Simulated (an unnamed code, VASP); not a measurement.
**Ir in VASP and in the unnamed code**

```
CELL_PARAMETERS angstrom
0.00000 2.16711 1.47299
2.16711 0.00000 1.47299
2.16711 2.16711 0.00000
ATOMIC_POSITIONS crystal
Ir 0.00000 0.00000 0.00000
```

Alike in both runs: task single point; functional LDA; k mesh 22 × 22 × 22; occupations gaussian, width 0.15 eV; no spin polarisation.

|  | VASP | unnamed code |
| --- | --- | --- |
| version | VASP 6.6.1 | unnamed code |
| potentials or method | VASP PAW LDA potentials, release 64 (Ir_sv_GW) | scalar-relativistic, plane waves, PAW |
| plane-wave cutoff (eV) | 560 | 420 |
| valence electrons in the cell | 17 | 17 |

```tsv
	VASP	unnamed code	unnamed code less VASP
gap on the k mesh at the Fermi level (eV)	none	none	-
pressure (GPa)	12.6	13.0	+0.44
traceless stress, the component that is largest in VASP (GPa)	-16.85	-17.05	-0.199
```

LDA's correlation is that of Perdew and Zunger in VASP and of Perdew and Wang (1992) in the unnamed code. A gap of «none» marks a metal or a gap that the smearing closes.

Neither program's run includes spin-orbit coupling.

Cost of the runs:

- unnamed code: 7 s of wall time on 1 thread of an AMD EPYC 7R43 (Zen 3), started by `dft run input.yaml --threads 1 --pin off --max-ram 2048MiB --backend cpu --events-out ev --progress --plain --runs-dir out`.

Each run was timed once on a host shared with other jobs, which can slow it. A run may also have computed things that aren't shown. The unnamed code was a development build. These times show the scale of the cost.
